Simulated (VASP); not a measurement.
**BN: single point with PBE0**

Crystal: BN.

```
CELL_PARAMETERS angstrom
-3.62411 3.62411 -3.62411
3.62411 3.62411 3.62411
3.62411 -3.62411 -3.62411
ATOMIC_POSITIONS crystal
B 0.00000 0.00000 0.00000
B 0.00000 0.25000 0.75000
B 0.00000 0.50000 0.50000
B 0.00000 0.75000 0.25000
B 0.25000 0.00000 0.75000
B 0.25000 0.25000 0.50000
B 0.25000 0.50000 0.25000
B 0.25000 0.75000 0.00000
B 0.50000 0.00000 0.50000
B 0.50000 0.25000 0.25000
B 0.50000 0.50000 0.00000
B 0.50000 0.75000 0.75000
B 0.75000 0.00000 0.25000
B 0.75000 0.25000 0.00000
B 0.75000 0.50000 0.75000
B 0.75000 0.75000 0.50000
N 0.00000 0.00000 0.25000
N 0.00000 0.25000 0.00000
N 0.00000 0.50000 0.75000
N 0.00000 0.75000 0.50000
N 0.25000 0.00000 0.00000
N 0.25000 0.25000 0.75000
N 0.25000 0.50000 0.50000
N 0.25000 0.75000 0.25000
N 0.50000 0.00000 0.75000
N 0.50000 0.25000 0.50000
N 0.50000 0.50000 0.25000
N 0.50000 0.75000 0.00000
N 0.75000 0.00000 0.50000
N 0.75000 0.25000 0.25000
N 0.75000 0.50000 0.00000
N 0.75000 0.75000 0.75000
```

```json
{"Program": "VASP 6.6.1", "Task": "single point", "Functional": "PBE0", "Potentials or basis": "VASP PAW PBE potentials, release 64 (B, N)", "Cutoff": "520 eV", "k mesh": "1 × 1 × 1", "Occupations": "gaussian, width 0.01 eV", "Spin": "no spin polarisation", "Dipole correction": "no", "Grid for exact exchange (PRECFOCK)": "Fast", "Further INCAR settings": "LREAL = Auto; ALGO = Normal; EDIFF = 1e-06; NBANDS = 86", "Share of exact exchange": "0.25"}
```

* Pressure: -7.0 GPa
* Band gap on the k mesh: 6.77 eV

Levels at points of the mesh, in eV from the valence-band top:
```csv
k point,band 61,band 62,band 63,band 64,band 65,band 66,band 67,band 68
"(0.00, 0.00, 0.00)",-2.23,0.00,0.00,0.00,6.77,6.77,6.77,11.50
```

Wall time 2.4 min on 1 thread of Intel Xeon 8481C (shared host), peak memory 0.34 GiB.

Caveat: the k points lie up to 1.23 Å⁻¹ apart; the PAW data sets were made with another functional, which shifts forces and pressure a little; an odd mesh through Γ misses points on the zone boundary, where band edges can lie.
